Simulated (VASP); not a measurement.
# Al2SiF2 (R-3m) in VASP: single point with PBE

Aim: the single point of Al2SiF2 with PBE.

Everything below comes from runs of VASP 6.6.1. Logs are shortened: lines on timing, memory, paths and dates and some standing lists are left out, and cuts for length are marked.

**1. The cell of the first run**

Symmetry: R-3m, No. 166, trigonal system. Conventional cell: a = 3.048 Å, b = 3.048 Å, c = 27.024 Å, α = 90.00°, β = 90.00°, γ = 120.00°. Within 2.8 Å of Al (site symmetry 3m) lie 3 F at 2.11 Å and 3 Si at 2.60 Å. Within 3.4 Å of Si (site symmetry -3m) lie 6 Al at 2.60 Å and 6 Si at 3.05 Å. F (site symmetry 3m) has 3 Al at 2.11 Å within 2.8 Å.

**2. Single point, PBE**

The input, INCAR:

```
SYSTEM = Al2SiF2
  ALGO = Normal
  EDIFF = 1E-6
  ENCUT = 600
  GGA = PE
  GGA_COMPAT = .False.
  ISIF = 2
  ISMEAR = 0
  LASPH = .True.
  LCHARG = .False.
  LREAL = .False.
  LWAVE = .False.
  NBANDS = 20
  NELM = 120
  PREC = Accurate
  SIGMA = 0.1
```

The input, KPOINTS:

```
k-points
0
Gamma
  6 6 6
  0 0 0
```

The input, POSCAR:

```
Al2SiF2
1.0
    1.5241652395      0.8799772113      9.0081406534
   -1.5241652395      0.8799772113      9.0081406534
    0.0000000000     -1.7599544227      9.0081406534
Al Si F
2 1 2
Direct
    0.4040549656      0.4040549656      0.4040549656
    0.5959450344      0.5959450344      0.5959450344
    0.0000000000      0.0000000000      0.0000000000
    0.7803620948      0.7803620948      0.7803620948
    0.2196379052      0.2196379052      0.2196379052
```

Potentials or basis: VASP PAW PBE potentials, release 64 (Al, Si, F).

The run is started by

```bash
$ cat potpaw_PBE.64/Al/POTCAR potpaw_PBE.64/Si/POTCAR potpaw_PBE.64/F/POTCAR > POTCAR
$ mpirun -np 1 vasp_std > vasp.out
```

OUTCAR:

```text
SYSTEM = Al2SiF2
   EDIFF = 1E-6
   ENCUT = 600
   GGA = PE
   ISIF = 2
   ISMEAR = 0
   LASPH = .True.
   LREAL = .False.
   NELM = 120
   PREC = Accurate

 ion  position               nearest neighbor table
   1  0.404  0.404  0.404-   4 2.11   4 2.11   4 2.11   3 2.60   3 2.60   3 2.60
   2  0.596  0.596  0.596-   5 2.11   5 2.11   5 2.11   3 2.60   3 2.60   3 2.60
   3  0.000  0.000  0.000-   2 2.60   2 2.60   1 2.60   1 2.60   2 2.60   1 2.60
   4  0.780  0.780  0.780-   1 2.11   1 2.11   1 2.11
   5  0.220  0.220  0.220-   2 2.11   2 2.11   2 2.11

  LATTYP: Found a trigonal (rhomboedric) cell.
 ALAT       =     9.1784550770
 COS(alpha) =     0.9448488049

  Lattice vectors:

 A1 = (   1.5241652395,   0.8799772113,   9.0081406534)
 A2 = (  -1.5241652395,   0.8799772113,   9.0081406534)
 A3 = (   0.0000000000,  -1.7599544227,   9.0081406534)

Analysis of symmetry for initial positions (statically):
=====================================================================
 Subroutine PRICEL returns:
 Original cell was already a primitive cell.

 Routine SETGRP: Setting up the symmetry group for a
 trigonal (rhombohedral) supercell.

 Subroutine GETGRP returns: Found 12 space group operations
 (whereof 12 operations were pure point group operations)
 out of a pool of 12 trial point group operations.

The static configuration has the point symmetry D_3d.

Analysis of symmetry for dynamics (positions and initial velocities):
=====================================================================
 Subroutine PRICEL returns:
 Original cell was already a primitive cell.

 Routine SETGRP: Setting up the symmetry group for a
 trigonal (rhombohedral) supercell.

 Subroutine GETGRP returns: Found 12 space group operations
 (whereof 12 operations were pure point group operations)
 out of a pool of 12 trial point group operations.

The dynamic configuration has the point symmetry D_3d.

 Subroutine INISYM returns: Found 12 space group operations
 (whereof 12 operations are pure point group operations),
 and found     1 'primitive' translations

----------------------------------------------------------------------------------------

                                     Primitive cell

  volume of cell :      72.4920

  direct lattice vectors                    reciprocal lattice vectors
     1.524165240  0.879977211  9.008140653     0.328048421  0.189398844  0.037003567
    -1.524165240  0.879977211  9.008140653    -0.328048421  0.189398844  0.037003567
     0.000000000 -1.759954423  9.008140653     0.000000000 -0.378797688  0.037003567

  length of vectors
     9.178455077  9.178455077  9.178455077     0.380600778  0.380600778  0.380600778

  position of ions in fractional coordinates (direct lattice)
     0.404054966  0.404054966  0.404054966
     0.595945034  0.595945034  0.595945034
     0.000000000  0.000000000  0.000000000
     0.780362095  0.780362095  0.780362095
     0.219637905  0.219637905  0.219637905

  ion indices of the primitive-cell ions
   primitive index   ion index
                 1           1
                 2           2
                 3           3
                 4           4
                 5           5

----------------------------------------------------------------------------------------

 KPOINTS: k-points

Automatic generation of k-mesh.
 Grid dimensions read from file:
 generate k-points for:    6    6    6

 Generating k-lattice:

  Cartesian coordinates                     Fractional coordinates (reciprocal lattice)
     0.054674737  0.031566474  0.006167261     0.166666667  0.000000000 -0.000000000
    -0.054674737  0.031566474  0.006167261     0.000000000  0.166666667 -0.000000000
     0.000000000 -0.063132948  0.006167261    -0.000000000 -0.000000000  0.166666667

  Length of vectors
     0.063433463  0.063433463  0.063433463

  Shift w.r.t. Gamma in fractional coordinates (k-lattice)
     0.000000000  0.000000000  0.000000000

 Subroutine IBZKPT returns following result:
 ===========================================

 Found     32 irreducible k-points:

 Following reciprocal coordinates:
            Coordinates               Weight
  0.000000  0.000000  0.000000      1.000000
  0.166667  0.000000  0.000000      6.000000
  0.333333  0.000000  0.000000      6.000000
  0.500000  0.000000  0.000000      3.000000
  0.166667  0.166667  0.000000      6.000000
  0.333333  0.166667  0.000000     12.000000
[... 16 lines left out ...]
  0.500000  0.500000  0.166667      6.000000
 -0.333333  0.500000  0.166667     12.000000
 [... further k-points ...]
   k-points           NKPTS =     32   k-points in BZ     NKDIM =     32   number of bands    NBANDS=     20
   number of dos      NEDOS =    301   number of ions     NIONS =      5
   total plane-waves  NPLWV = 512000
   dimension x,y,z NGX =    80 NGY =   80 NGZ =   80
   dimension x,y,z NGXF=   160 NGYF=  160 NGZF=  160
   ions per type =               2   1   2
   NGX,Y,Z   is equivalent  to a cutoff of  14.49, 14.49, 14.49 a.u.
   NGXF,Y,Z  is equivalent  to a cutoff of  28.98, 28.98, 28.98 a.u.
 SYSTEM =  Al2SiF2
   PREC   = accura    normal or accurate (medium, high low for compatibility)
   ISTART =      0    job   : 0-new  1-cont  2-samecut
   ICHARG =      2    charge: 1-file 2-atom 10-const
   ISPIN  =      1    spin polarized calculation?
   LNONCOLLINEAR =      F non collinear calculations
   LSORBIT =      F    spin-orbit coupling
   LASPH  =      T    aspherical Exc in radial PAW
   ENCUT  =  600.0 eV  44.10 Ry    6.64 a.u.  18.33 18.33 18.33*2*pi/ulx,y,z
   NELM   =    120;   NELMIN=  2; NELMDL= -5     # of ELM steps
   EDIFF  = 0.1E-05   stopping-criterion for ELM
   LREAL  =      F    real-space projection
   EDIFFG = 0.1E-04   stopping-criterion for IOM
   NSW    =      0    number of steps for IOM
   IBRION =     -1    ionic relax: 0-MD 1-quasi-New 2-CG
   NFREE  =      0    steps in history (QN), initial steepest desc. (CG)
   ISIF   =      2    stress and relaxation
   ISYM   =      2    0-nonsym 1-usesym 2-fastsym
   POTIM  = 0.5000    time-step for ionic-motion
   TEBEG  =    0.0;   TEEND  =   0.0 temperature during run
   PSTRESS=    0.0 pullay stress
   NELECT =      24.0000    total number of electrons
   NUPDOWN=      -1.0000    fix difference up-down
   EMIN   =  10.00;   EMAX   =-10.00  energy-range for DOS
   EFERMI =   0.00;   METHOD = LEGACY
   ISMEAR =     0;   SIGMA  =   0.10  broadening in eV -4-tet -1-fermi 0-gaus
   EFERMI_NEDOS =   21; number of points for ismear=-14 and -15
   IALGO  =     38    algorithm
   IMIX   =      4    mixing-type and parameters
     AMIX     =   0.40;   BMIX     =  1.00
     AMIX_MAG =   1.60;   BMIX_MAG =  1.00
  volume/ion in A,a.u.               =      14.50        97.84
  Fermi-wavevector in a.u.,A,eV,Ry     =   1.132527  2.140166 17.451073  1.282618
  Thomas-Fermi vector in A             =   2.269228
   LORBIT       =      0    0 simple, 1 ext, 2 COOP (PROOUT), +10 PAW based schemes
   GGA     = PE    functional components
   LHFCALC =     F    Hartree Fock is set to
   AEXX    =    0.0000 exact exchange contribution
   IVDW    =     0    specifies the selected vdW correction
   LEPSILON=     F    determine dielectric tensor
   LRPA    =     F    only Hartree local field effects (RPA)
 non-spin polarized calculation
 Gauss-broadening in eV      SIGMA  =   0.10
  energy-cutoff  :      600.00
  volume of cell :       72.49
 maximum number of plane-waves:      2448
 NGX is ok and might be reduce to    80

 number of electron      24.0000006 magnetization

 Free energy of the ion-electron system (eV)
  ---------------------------------------------------
  ext. energy  EPLUGINS =         0.00000000
  ---------------------------------------------------
  free energy    TOTEN  =       -22.68795131 eV

  energy without entropy =      -22.67681135  energy(sigma->0) =      -22.68238133

 E-fermi :   6.5529     XC(G=0):  -9.6388

 val. band max:        6.4772788457   @ k =  -0.3333   0.5000   0.3333
 cond. band min:       6.5958227946   @ k =  -0.3333   0.3333   0.0000
 fundamental gap:      0.1185439489
 Fermi energy:         6.5529430870

 k-point     1 :       0.0000    0.0000    0.0000
  band No.  band energies     occupation
      1     -19.9221      2.00000
      2     -19.8739      2.00000
      3      -5.7979      2.00000
      4      -3.0626      2.00000
      5      -1.6834      2.00000
      6      -0.6901      2.00000
[... 12 lines left out ...]
     19      15.0688      0.00000
     20      15.9145      0.00000

 k-point     2 :       0.1667    0.0000    0.0000
  band No.  band energies     occupation
      1     -19.8461      2.00000
      2     -19.8037      2.00000
      3      -5.2692      2.00000
      4      -2.8427      2.00000
      5      -1.5150      2.00000
      6      -1.2949      2.00000
[... 12 lines left out ...]
     19      14.6118      0.00000
     20      15.1368      0.00000

 k-point     3 :       0.3333    0.0000    0.0000
  band No.  band energies     occupation
      1     -19.6884      2.00000
      2     -19.6611      2.00000
      3      -3.8195      2.00000
      4      -2.7813      2.00000
      5      -2.1874      2.00000
      6      -1.4452      2.00000
[... 12 lines left out ...]
     19      12.6896      0.00000
     20      13.9514      0.00000

 k-point     4 :       0.5000    0.0000    0.0000
  band No.  band energies     occupation
      1     -19.6046      2.00000
      2     -19.5905      2.00000
      3      -3.0598      2.00000
      4      -3.0293      2.00000
      5      -1.5780      2.00000
      6      -1.4446      2.00000
[... 12 lines left out ...]
     19      12.2541      0.00000
     20      13.3315      0.00000

 k-point     5 :       0.1667    0.1667    0.0000
  band No.  band energies     occupation
      1     -19.8461      2.00000
      2     -19.8037      2.00000
      3      -5.2686      2.00000
      4      -2.8473      2.00000
      5      -1.5184      2.00000
      6      -1.2954      2.00000
[... 12 lines left out ...]
     19      14.4682      0.00000
     20      15.1067      0.00000

 k-point     6 :       0.3333    0.1667    0.0000
  band No.  band energies     occupation
      1     -19.7289      2.00000
      2     -19.6970      2.00000
      3      -4.2636      2.00000
      4      -2.6583      2.00000
      5      -1.9360      2.00000
      6      -1.4854      2.00000
[... 12 lines left out ...]
     19      14.1627      0.00000
     20      14.9562      0.00000

 k-point     7 :       0.5000    0.1667    0.0000
  band No.  band energies     occupation
      1     -19.6058      2.00000
      2     -19.5906      2.00000
      3      -2.9617      2.00000
      4      -2.7827      2.00000
      5      -1.8467      2.00000
      6      -1.4983      2.00000
[... 12 lines left out ...]
     19      13.3954      0.00000
     20      14.7242      0.00000
[... 277 lines left out ...]
 k-point    20 :       0.5000    0.3333    0.1667
  band No.  band energies     occupation
      1     -19.7288      2.00000
      2     -19.6971      2.00000
      3      -4.2635      2.00000
      4      -2.6422      2.00000
      5      -1.9151      2.00000
      6      -1.6263      2.00000
[... 12 lines left out ...]
     19      14.0847      0.00000
     20      14.1344      0.00000

 k-point    21 :      -0.3333    0.3333    0.1667
  band No.  band energies     occupation
      1     -19.6058      2.00000
      2     -19.5906      2.00000
      3      -2.9795      2.00000
      4      -2.7732      2.00000
      5      -1.7930      2.00000
      6      -1.4738      2.00000
[... 12 lines left out ...]
     19      13.6667      0.00000
     20      14.6142      0.00000

 k-point    22 :      -0.1667    0.3333    0.1667
  band No.  band energies     occupation
      1     -19.6058      2.00000
      2     -19.5905      2.00000
      3      -2.9928      2.00000
      4      -2.7385      2.00000
      5      -1.8667      2.00000
      6      -1.5335      2.00000
[... 12 lines left out ...]
     19      13.6597      0.00000
     20      14.8097      0.00000

 k-point    23 :       0.5000    0.5000    0.1667
  band No.  band energies     occupation
      1     -19.6883      2.00000
      2     -19.6612      2.00000
      3      -3.8364      2.00000
      4      -2.7130      2.00000
      5      -2.1433      2.00000
      6      -1.6852      2.00000
[... 12 lines left out ...]
     19      13.4569      0.00000
     20      13.4943      0.00000

 k-point    24 :      -0.3333    0.5000    0.1667
  band No.  band energies     occupation
      1     -19.6058      2.00000
      2     -19.5906      2.00000
      3      -3.0010      2.00000
      4      -2.7496      2.00000
      5      -1.7712      2.00000
      6      -1.4963      2.00000
[... 12 lines left out ...]
     19      14.0131      0.00000
     20      14.4979      0.00000

 [... further k-points ...]
[... 5 lines left out ...]
  --------------------------------------------------------------------------------------
  -------------------------------------------------------------------------------------
  Total       -0.2875401     -0.2875401      0.5029062      0.0000000     -0.0000000      0.0000000
  in kB       -6.3550510     -6.3550510     11.1149542      0.0000000     -0.0000000      0.0000000
  external PRESSURE =      -0.5317159 kB  Pullay stress =       0.0000000 kB

 VOLUME and BASIS-vectors are now :
 -----------------------------------------------------------------------------
  energy-cutoff  :      600.00
  volume of cell :       72.49
      direct lattice vectors                 reciprocal lattice vectors
     1.524165240  0.879977211  9.008140653     0.328048421  0.189398844  0.037003567
    -1.524165240  0.879977211  9.008140653    -0.328048421  0.189398844  0.037003567
     0.000000000 -1.759954423  9.008140653     0.000000000 -0.378797688  0.037003567

 POSITION                                       TOTAL-FORCE (eV/Angst)
 -----------------------------------------------------------------------------------
      0.00000     -0.00000     10.91935         0.000000      0.000000     -0.227308
      0.00000     -0.00000     16.10507         0.000000     -0.000000      0.227308
      0.00000      0.00000      0.00000         0.000000      0.000000     -0.000000
      0.00000     -0.00000     21.08883         0.000000     -0.000000      0.188671
      0.00000     -0.00000      5.93559         0.000000      0.000000     -0.188671
 -----------------------------------------------------------------------------------
    total drift:                               -0.000000     -0.000000     -0.000000

  FREE ENERGIE OF THE ION-ELECTRON SYSTEM (eV)
  ---------------------------------------------------
  free  energy   TOTEN  =       -22.6879513052 eV

  energy  without entropy=      -22.6768113539  energy(sigma->0) =      -22.68238133
```

It took 8.7 min on 1 thread of Intel Xeon 8481C, shared host; peak memory 0.91 GiB.

Results:

```
Free energy            : -22.6880 eV
Pressure               : -0.1 GPa
Largest force          : 0.227 eV/Å
Band gap on the k mesh : zero (bands 12 and 13 overlap by 1.66 eV)
```

Forces in eV/Å, atoms in the order of the input:
```
Al   0.000  0.000 -0.227
Al   0.000  0.000  0.227
Si   0.000  0.000  0.000
F    0.000  0.000  0.189
F    0.000  0.000 -0.189
```

Stress tensor (GPa, compression positive):
```
-0.64  0.00  0.00
 0.00 -0.64  0.00
 0.00  0.00  1.11
```

Caveat: the k points lie up to 0.40 Å⁻¹ apart, too coarse for converged energies and pressures of a metal.

The gap in the log of VASP goes by the Fermi energy; the results here count the filled bands.